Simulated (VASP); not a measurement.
# Nb3B5 (Amm2) in VASP: single point with PBE

Aim: the single point of Nb3B5 with PBE.

All numbers are computed with VASP 6.6.1; they aren't measurements. Logs are shortened: lines on timing, memory, paths and dates and some standing lists are left out, and cuts for length are marked.

## 1. The cell of the first run

Symmetry: Amm2, No. 38, orthorhombic system. The conventional cell has a = 4.919 Å, b = 6.187 Å, c = 5.953 Å, α = 90.00°, β = 90.00°, γ = 90.00°. Nb (site symmetry m) has 14 B at 2.24 to 3.74 Å and 8 Nb at 2.59 to 3.59 Å within 3.8 Å. Nb (site symmetry mm2) has 11 B at 2.46 to 3.13 Å and 4 Nb at 3.16 Å within 3.3 Å. Within 2.6 Å of B (site symmetry 1) lie 4 B at 1.71 to 2.50 Å and 4 Nb at 2.24 to 2.49 Å. Within 2.5 Å of B (site symmetry mm2) lie 4 B at 1.84 Å and 1 Nb at 2.48 Å.

The cell was generated, and may not be a known phase.

## 2. Single point, PBE

Contents of INCAR:

```
ALGO     = Normal         # electronic algorithm
EDIFF    = 1E-6           # SCF threshold, eV
ENCUT    = 500            # plane-wave cutoff, eV
GGA      = PE             # functional
GGA_COMPAT= False        
ISIF     = 2              # what is computed and relaxed
ISMEAR   = 0              # smearing method
LASPH    = True           # aspherical terms in the spheres
LCHARG   = False          # write CHGCAR
LREAL    = False          # projectors in reciprocal space
LWAVE    = False          # write WAVECAR
NBANDS   = 37             # bands
NELM     = 120            # most SCF steps
PREC     = Accurate       # precision mode
SIGMA    = 0.2            # smearing width, eV
```

Contents of KPOINTS:

```
k-points
0
Gamma
  3 4 4
```

Contents of POSCAR:

```
Nb3B5
1.0
    4.9188005084      0.0000000000      0.0000000000
    0.0000000000      3.0935239039      2.9762867912
    0.0000000000     -3.0935239039      2.9762867912
Nb B
3 5
Direct
    0.0000000000      0.2607223661      0.8412986302
    0.0000000000      0.8412986302      0.2607223661
    0.5000000000      0.6902282577      0.6902282577
    0.3261891639      0.4814235370      0.1864433002
    0.6738108361      0.1864433002      0.4814235370
    0.3261891639      0.1864433002      0.4814235370
    0.6738108361      0.4814235370      0.1864433002
    0.5000000000      1.1073717915      1.1073717915
```

Potentials or basis: VASP PAW PBE potentials, release 64 (Nb_sv, B).

Started as:

```
$ cat potpaw_PBE.64/Nb_sv/POTCAR potpaw_PBE.64/B/POTCAR > POTCAR
$ mpirun -np 1 vasp_std > vasp.out
```

OUTCAR:

```text
EDIFF = 1E-6
   ENCUT = 500
   GGA = PE
   ISIF = 2
   ISMEAR = 0
   LASPH = True
   LREAL = False
   NELM = 120
   PREC = Accurate

 ion  position               nearest neighbor table
   1  0.000  0.261  0.841-   5 2.24   6 2.24   4 2.36   7 2.36   2 2.59   2 3.02   2 3.02
   2  0.000  0.841  0.261-   4 2.24   7 2.24   6 2.36   5 2.36   1 2.59   1 3.02   1 3.02
   3  0.500  0.690  0.690-   4 2.46   7 2.46   5 2.46   6 2.46   8 2.48   5 2.49   6 2.49   7 2.49
                             4 2.49
   4  0.326  0.481  0.186-   7 1.71   6 1.83   8 1.84   2 2.24   1 2.36   3 2.46   3 2.49
   5  0.674  0.186  0.481-   6 1.71   7 1.83   8 1.84   1 2.24   2 2.36   3 2.46   3 2.49
   6  0.326  0.186  0.481-   5 1.71   4 1.83   8 1.84   1 2.24   2 2.36   3 2.46   3 2.49
   7  0.674  0.481  0.186-   4 1.71   5 1.83   8 1.84   2 2.24   1 2.36   3 2.46   3 2.49
   8  0.500  0.107  0.107-   4 1.84   5 1.84   6 1.84   7 1.84   3 2.48

  LATTYP: Found a base centered orthorhombic cell.
 ALAT       =     5.9525735824
 B/A-ratio  =     1.0393903951
 C/A-ratio  =     0.8263317438

  Lattice vectors:

 A1 = (   0.0000000000,   3.0935239039,   2.9762867912)
 A2 = (   0.0000000000,  -3.0935239039,   2.9762867912)
 A3 = (   4.9188005084,   0.0000000000,   0.0000000000)

Analysis of symmetry for initial positions (statically):
=====================================================================
 Subroutine PRICEL returns:
 Original cell was already a primitive cell.

 Routine SETGRP: Setting up the symmetry group for a
 base centered orthorhombic supercell.

 Subroutine GETGRP returns: Found  4 space group operations
 (whereof  4 operations were pure point group operations)
 out of a pool of  8 trial point group operations.

The static configuration has the point symmetry C_2v.

Analysis of symmetry for dynamics (positions and initial velocities):
=====================================================================
 Subroutine PRICEL returns:
 Original cell was already a primitive cell.

 Routine SETGRP: Setting up the symmetry group for a
 base centered orthorhombic supercell.

 Subroutine GETGRP returns: Found  4 space group operations
 (whereof  4 operations were pure point group operations)
 out of a pool of  8 trial point group operations.

The dynamic configuration has the point symmetry C_2v.

 Subroutine INISYM returns: Found  4 space group operations
[... 102 lines left out ...]
   IBRION =     -1    ionic relax: 0-MD 1-quasi-New 2-CG
   NFREE  =      0    steps in history (QN), initial steepest desc. (CG)
   ISIF   =      2    stress and relaxation
   ISYM   =      2    0-nonsym 1-usesym 2-fastsym
   POTIM  = 0.5000    time-step for ionic-motion
   TEBEG  =    0.0;   TEEND  =   0.0 temperature during run
   PSTRESS=    0.0 pullay stress
   NELECT =      54.0000    total number of electrons
   NUPDOWN=      -1.0000    fix difference up-down
   EMIN   =  10.00;   EMAX   =-10.00  energy-range for DOS
   EFERMI =   0.00;   METHOD = LEGACY
   ISMEAR =     0;   SIGMA  =   0.20  broadening in eV -4-tet -1-fermi 0-gaus
   EFERMI_NEDOS =   21; number of points for ismear=-14 and -15
   IALGO  =     38    algorithm
   IMIX   =      4    mixing-type and parameters
     AMIX     =   0.40;   BMIX     =  1.00
     AMIX_MAG =   1.60;   BMIX_MAG =  1.00
  volume/ion in A,a.u.               =      11.32        76.41
  Fermi-wavevector in a.u.,A,eV,Ry     =   1.377845  2.603749 25.830062  1.898456
  Thomas-Fermi vector in A             =   2.502961
   LORBIT       =      0    0 simple, 1 ext, 2 COOP (PROOUT), +10 PAW based schemes
   GGA     = PE    functional components
   LHFCALC =     F    Hartree Fock is set to
   AEXX    =    0.0000 exact exchange contribution
   IVDW    =     0    specifies the selected vdW correction
   LEPSILON=     F    determine dielectric tensor
   LRPA    =     F    only Hartree local field effects (RPA)
 non-spin polarized calculation
 Gauss-broadening in eV      SIGMA  =   0.20
  energy-cutoff  :      500.00
  volume of cell :       90.58
 maximum number of plane-waves:      2314
 NGX is ok and might be reduce to    36

 number of electron      53.9999998 magnetization

 Free energy of the ion-electron system (eV)
  ---------------------------------------------------
  ext. energy  EPLUGINS =         0.00000000
  ---------------------------------------------------
  free energy    TOTEN  =       -63.24227075 eV

  energy without entropy =      -63.17362700  energy(sigma->0) =      -63.20794888

 E-fermi :   9.4768     XC(G=0): -12.1842

 val. band max:        9.4662041808   @ k =   0.0000  -0.2500   0.2500
 cond. band min:       9.4962633080   @ k =   0.3333   0.5000   0.2500
 fundamental gap:      0.0300591272
 Fermi energy:         9.4768143814

 k-point     1 :       0.0000    0.0000    0.0000
  band No.  band energies     occupation
      1     -45.6986      2.00000
      2     -45.1631      2.00000
      3     -44.9548      2.00000
      4     -21.8689      2.00000
      5     -21.7955      2.00000
      6     -21.7893      2.00000
[... 549 lines left out ...]
     36      13.3359      0.00000
     37      14.1803      0.00000

------------------------ aborting loop because EDIFF is reached ----------------------------------------

  FORCE on cell =-STRESS in cart. coord.  units (eV):
  Direction    XX          YY          ZZ          XY          YZ          ZX
  --------------------------------------------------------------------------------------
  -------------------------------------------------------------------------------------
  Total        0.0612685     -0.4329540     -0.3295509      0.0000000      0.0000000      0.0000000
  in kB        1.0837530     -7.6583442     -5.8292893      0.0000000      0.0000000      0.0000000
  external PRESSURE =      -4.1346268 kB  Pullay stress =       0.0000000 kB

 VOLUME and BASIS-vectors are now :
 -----------------------------------------------------------------------------
  energy-cutoff  :      500.00
  volume of cell :       90.58
      direct lattice vectors                 reciprocal lattice vectors
     4.918800508  0.000000000  0.000000000     0.203301597  0.000000000  0.000000000
     0.000000000  3.093523904  2.976286791     0.000000000  0.161627974  0.167994563
     0.000000000 -3.093523904  2.976286791     0.000000000 -0.161627974  0.167994563

 POSITION                                       TOTAL-FORCE (eV/Angst)
 -----------------------------------------------------------------------------------
      0.00000     -1.79603      3.27993         0.000000     -0.019130     -0.018419
      0.00000      1.79603      3.27993         0.000000      0.019130     -0.018419
      2.45940      0.00000      4.10863         0.000000     -0.000000     -0.026058
      1.60446      0.91253      1.98776         0.011090      0.019279      0.018223
      3.31434     -0.91253      1.98776        -0.011090     -0.019279      0.018223
      1.60446     -0.91253      1.98776         0.011090     -0.019279      0.018223
      3.31434      0.91253      1.98776        -0.011090      0.019279      0.018223
      2.45940      0.00000      0.63914         0.000000     -0.000000     -0.009997
 -----------------------------------------------------------------------------------
    total drift:                               -0.000000      0.000000      0.000013

  FREE ENERGIE OF THE ION-ELECTRON SYSTEM (eV)
  ---------------------------------------------------
  free  energy   TOTEN  =       -63.2422707514 eV

  energy  without entropy=      -63.1736270022  energy(sigma->0) =      -63.20794888
```

OSZICAR:

```text
N       E                     dE             d eps       ncg     rms          rms(c)
DAV:   1     0.521435117557E+03    0.52144E+03   -0.28020E+04  1036   0.143E+03
DAV:   2    -0.256612441649E+02   -0.54710E+03   -0.53203E+03  1234   0.540E+02
DAV:   3    -0.697250845201E+02   -0.44064E+02   -0.43226E+02  1832   0.115E+02
DAV:   4    -0.728191123257E+02   -0.30940E+01   -0.30769E+01  1680   0.253E+01
DAV:   5    -0.729541805240E+02   -0.13507E+00   -0.13479E+00  1731   0.587E+00    0.181E+01
DAV:   6    -0.636950296788E+02    0.92592E+01   -0.63593E+01  1512   0.352E+01    0.564E+00
DAV:   7    -0.632001067590E+02    0.49492E+00   -0.66873E+00  1632   0.130E+01    0.376E+00
DAV:   8    -0.632359507361E+02   -0.35844E-01   -0.59287E-01  1696   0.374E+00    0.191E+00
DAV:   9    -0.632428715003E+02   -0.69208E-02   -0.82120E-02  1688   0.200E+00    0.484E-01
DAV:  10    -0.632425522572E+02    0.31924E-03   -0.12474E-02  1760   0.735E-01    0.318E-01
DAV:  11    -0.632421521269E+02    0.40013E-03   -0.19316E-03  1640   0.325E-01    0.197E-01
DAV:  12    -0.632422771563E+02   -0.12503E-03   -0.77742E-04  1424   0.210E-01    0.382E-02
DAV:  13    -0.632422691438E+02    0.80125E-05   -0.70281E-05  1720   0.598E-02    0.183E-02
DAV:  14    -0.632422717443E+02   -0.26005E-05   -0.65928E-06  1368   0.213E-02    0.696E-03
DAV:  15    -0.632422707514E+02    0.99287E-06   -0.12291E-06   744   0.845E-03
   1 F= -.63242271E+02 E0= -.63207949E+02  d E =-.686437E-01
```

Wall time 44 s (1 thread of Intel Xeon 8481C, shared host); peak memory 0.19 GiB.

What came out:

```yaml
Free_energy: -63.2423 eV
Pressure: -0.4 GPa
Largest_force: 0.029 eV/Å
Band_gap_on_the_k_mesh: zero (bands 27 and 28 overlap by 0.43 eV)
```

Forces in eV/Å, atoms in the order of the input:
```
Nb   0.000 -0.019 -0.018
Nb   0.000  0.019 -0.018
Nb   0.000  0.000 -0.026
B    0.011  0.019  0.018
B   -0.011 -0.019  0.018
B    0.011 -0.019  0.018
B   -0.011  0.019  0.018
B    0.000  0.000 -0.010
```

Caveat: the k points lie up to 0.43 Å⁻¹ apart.

The gap in the log of VASP goes by the Fermi energy; the results here count the filled bands.